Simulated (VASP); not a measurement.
# SiC (F-43m) in VASP: a series of runs, part 2 of 2

VASP 6.6.1. Earlier steps stand in the parts before.

## Step 3: Relaxation of cell and atoms, PBE, target pressure 75 GPa, at which the enthalpy is minimised

This run uses another cell than the first one, of 7.62 Å³/atom.

File INCAR:

```
ALGO = Normal ; EDIFF = 1E-7
EDIFFG = -0.004 ; ENCUT = 600
GGA = PE ; GGA_COMPAT = False
IBRION = 2 ; ISIF = 3
ISMEAR = 0 ; LASPH = True
LCHARG = False ; LREAL = False
LWAVE = False ; NELM = 120
NELMIN = 4 ; NSW = 70
PREC = Accurate ; PSTRESS = 750.0
SIGMA = 0.02
```

File KPOINTS:

```
k-points
0
Gamma
  16 16 16
```

File POSCAR:

```
SiC
1.0
    0.0000000000      1.9678252189      1.9678252189
    1.9678252189      0.0000000000      1.9678252189
    1.9678252189      1.9678252189      0.0000000000
Si C
1 1
Direct
    0.0000000000      0.0000000000      0.0000000000
    0.2500000000      0.2500000000      0.2500000000
```

Potentials or basis: VASP PAW PBE potentials, release 64 (Si, C).

Command:

```bash
> cat potpaw_PBE.64/Si/POTCAR potpaw_PBE.64/C/POTCAR > POTCAR
> mpirun -np 1 vasp_std > vasp.out
```

OUTCAR:

```text
EDIFF = 1E-7
   EDIFFG = -0.004
   ENCUT = 600
   GGA = PE
   IBRION = 2
   ISIF = 3
   ISMEAR = 0
   LASPH = True
   LREAL = False
   NELM = 120
   NELMIN = 4
   NSW = 70
   PREC = Accurate
   PSTRESS = 750.0

 ion  position               nearest neighbor table
   1  0.000  0.000  0.000-   2 1.70   2 1.70   2 1.70   2 1.70
   2  0.250  0.250  0.250-   1 1.70   1 1.70   1 1.70   1 1.70

  LATTYP: Found a face centered cubic cell.
 ALAT       =     3.9356504378

  Lattice vectors:

 A1 = (   0.0000000000,   1.9678252189,   1.9678252189)
 A2 = (   1.9678252189,   0.0000000000,   1.9678252189)
 A3 = (   1.9678252189,   1.9678252189,   0.0000000000)

Analysis of symmetry for initial positions (statically):
=====================================================================
 Subroutine PRICEL returns:
 Original cell was already a primitive cell.

 Routine SETGRP: Setting up the symmetry group for a
 face centered cubic supercell.

 Subroutine GETGRP returns: Found 24 space group operations
 (whereof 24 operations were pure point group operations)
 out of a pool of 48 trial point group operations.

The static configuration has the point symmetry T_d .

Analysis of symmetry for dynamics (positions and initial velocities):
=====================================================================
 Subroutine PRICEL returns:
 Original cell was already a primitive cell.

 Routine SETGRP: Setting up the symmetry group for a
 face centered cubic supercell.

 Subroutine GETGRP returns: Found 24 space group operations
 (whereof 24 operations were pure point group operations)
 out of a pool of 48 trial point group operations.

The dynamic configuration has the point symmetry T_d .

 Subroutine INISYM returns: Found 24 space group operations
 (whereof 24 operations are pure point group operations),
 and found     1 'primitive' translations

----------------------------------------------------------------------------------------

[... 129 lines left out ...]
 NGX is ok and might be reduce to    24

--------------------------------------- Ionic step        1  -------------------------------------------

 number of electron       8.0000000 magnetization

 Free energy of the ion-electron system (eV)
  ---------------------------------------------------
  ext. energy  EPLUGINS =         0.00000000
  ---------------------------------------------------
  free energy    TOTEN  =       -13.32025809 eV

  energy without entropy =      -13.32025809  energy(sigma->0) =      -13.32025809

------------------------ aborting loop because EDIFF is reached ----------------------------------------

  FORCE on cell =-STRESS in cart. coord.  units (eV):
  Direction    XX          YY          ZZ          XY          YZ          ZX
  --------------------------------------------------------------------------------------
  -------------------------------------------------------------------------------------
  Total       11.8725722     11.8725722     11.8725722      0.0000000      0.0000000     -0.0000000
  in kB     1248.1473005   1248.1473005   1248.1473005      0.0000000      0.0000000     -0.0000000
  external PRESSURE =     498.1473005 kB  Pullay stress =     750.0000000 kB
[... 25 lines left out ...]
--------------------------------------- Ionic step        2  -------------------------------------------

 number of electron       8.0000001 magnetization

 E-fermi :   8.0556     XC(G=0): -11.2740

 val. band max:        7.8964535494   @ k =   0.0000   0.0000   0.0000
 cond. band min:       9.2708792807   @ k =   0.5000   0.5000   0.0000
 fundamental gap:      1.3744257313
 Fermi energy:         8.0555785446

 k-point     1 :       0.0000    0.0000    0.0000
  band No.  band energies     occupation
      1      -7.3594      2.00000
      2       7.8965      2.00000
      3       7.8965      2.00000
      4       7.8965      2.00000
      5      13.9097      0.00000
      6      15.0741      0.00000
      7      15.0741      0.00000
      8      15.0741      0.00000
[... 324 lines left out ...]
  energy  without entropy=      -14.2852812736  energy(sigma->0) =      -14.28528127

  enthalpy is  TOTEN    =        -6.3987417352 eV   P V=        7.8865395384

[... ionic steps 4 to 13 ...]

--------------------------------------- Ionic step       14  -------------------------------------------

 number of electron       8.0000000 magnetization

------------------------ aborting loop because EDIFF is reached ----------------------------------------
[... 71 lines left out ...]
--------------------------------------- Ionic step       16  -------------------------------------------

 number of electron       8.0000000 magnetization

 Free energy of the ion-electron system (eV)
  ---------------------------------------------------
  ext. energy  EPLUGINS =         0.00000000
  ---------------------------------------------------
  free energy    TOTEN  =       -14.22178516 eV

  energy without entropy =      -14.22178516  energy(sigma->0) =      -14.22178516

 E-fermi :  10.8328     XC(G=0): -12.3155

 val. band max:       10.6890950626   @ k =   0.0000   0.0000   0.0000
 cond. band min:      11.8173957718   @ k =   0.5000   0.5000   0.0000
 fundamental gap:      1.1283007092
 Fermi energy:        10.8327922345

 k-point     1 :       0.0000    0.0000    0.0000
  band No.  band energies     occupation
      1      -6.4884      2.00000
      2      10.6891      2.00000
      3      10.6891      2.00000
      4      10.6891      2.00000
      5      19.4882      0.00000
      6      19.6609      0.00000
      7      19.6609      0.00000
      8      19.6609      0.00000
[... 286 lines left out ...]
  energy  without entropy=      -14.2217851641  energy(sigma->0) =      -14.22178516

  enthalpy is  TOTEN    =        -6.4003848122 eV   P V=        7.8214003519

 reached required accuracy - stopping structural energy minimisation
```

OSZICAR:

```text
N       E                     dE             d eps       ncg     rms          rms(c)
DAV:   1     0.624550353744E+01    0.62455E+01   -0.48755E+03  2520   0.985E+02
DAV:   2    -0.159735396131E+02   -0.22219E+02   -0.20623E+02  3264   0.119E+02
DAV:   3    -0.162206365306E+02   -0.24710E+00   -0.24710E+00  2872   0.153E+01
DAV:   4    -0.162210871109E+02   -0.45058E-03   -0.45058E-03  3632   0.704E-01
[... 108 lines left out ...]
DAV:   1    -0.142217871571E+02   -0.38459E-02   -0.61410E-05  2576   0.719E-02    0.991E-03
DAV:   2    -0.142217858186E+02    0.13385E-05   -0.23562E-06  2664   0.109E-02    0.530E-03
DAV:   3    -0.142217853420E+02    0.47659E-06   -0.48502E-07  2856   0.483E-03    0.113E-03
DAV:   4    -0.142217852065E+02    0.13550E-06   -0.36299E-08  1176   0.137E-03    0.417E-04
DAV:   5    -0.142217851641E+02    0.42427E-07   -0.28244E-09  1160   0.533E-04
  16 F= -.64003848E+01 E0= -.64003848E+01  d E =-.271226E-04
```

It took 1.8 min on 1 thread of Intel Xeon 8481C, shared host; peak memory 0.15 GiB.

Results:

```yaml
Free_energy: -14.2218 eV
Relaxed_volume: 8.35 Å³/atom
Relaxed_cell: a = 2.870 Å, b = 2.870 Å, c = 2.870 Å, α = 60.00°, β = 60.00°, γ = 60.00°
Space_group_after_relaxing_to_0.1_Å: F-43m (No. 216)
Energy_change_on_relaxing_the_run_minimises_the_enthalpy: -450.8 meV/atom
Ionic_steps: 16
Pressure_after_relaxing: 75.0 GPa
Band_gap_on_the_k_mesh: 1.13 eV (least direct gap 4.72 eV)
```

The path:
| step | energy change (eV) | largest force (eV/Å) | pressure (GPa) | volume (Å³) |
| --- | --- | --- | --- | --- |
| 1 | 0.0000 | 0.0000 | 124.81 | 15.24 |
| 2 | -1.7382 | 0.0000 | -0.89 | 21.09 |
| 3 | -0.9650 | 0.0000 | 71.21 | 16.85 |
| 4 | -0.9065 | 0.0000 | 74.75 | 16.72 |
| 5 | -0.8922 | 0.0000 | 75.60 | 16.69 |
| 6 | -0.8926 | 0.0000 | 75.58 | 16.69 |
| 7 | -0.8938 | 0.0000 | 75.51 | 16.69 |
| 8 | -0.8939 | 0.0000 | 75.51 | 16.69 |
| 9 | -0.8939 | 0.0000 | 75.51 | 16.69 |
| 10 | -0.8939 | 0.0000 | 75.50 | 16.69 |
| 11 | -0.8941 | 0.0000 | 75.50 | 16.69 |
| 12 | -0.8943 | 0.0000 | 75.48 | 16.69 |
| 13 | -0.8948 | 0.0000 | 75.45 | 16.69 |
| 14 | -0.8958 | 0.0000 | 75.39 | 16.70 |
| 15 | -0.8977 | 0.0000 | 75.28 | 16.70 |
| 16 | -0.9015 | 0.0000 | 75.05 | 16.71 |

Final structure:
```
CELL_PARAMETERS angstrom
0.00000 2.02909 2.02909
2.02909 0.00000 2.02909
2.02909 2.02909 0.00000
ATOMIC_POSITIONS crystal
Si 0.00000 0.00000 0.00000
C 0.25000 0.25000 0.25000
```

Levels at points of the mesh, in eV from the valence-band top:
```csv
k point,band 1,band 2,band 3,band 4,band 5,band 6,band 7,band 8
"(0.00, 0.00, 0.00)",-17.18,0.00,0.00,0.00,8.80,8.97,8.97,8.97
"(0.50, 0.00, 0.00)",-12.74,-9.80,-1.08,-1.08,7.49,8.15,8.15,11.27
"(0.50, 0.50, 0.00)",-11.07,-8.55,-3.59,-3.59,1.13,5.15,16.66,16.66
```

Caveat: the cell is relaxed towards a set pressure, so the run minimises the enthalpy, not the energy.
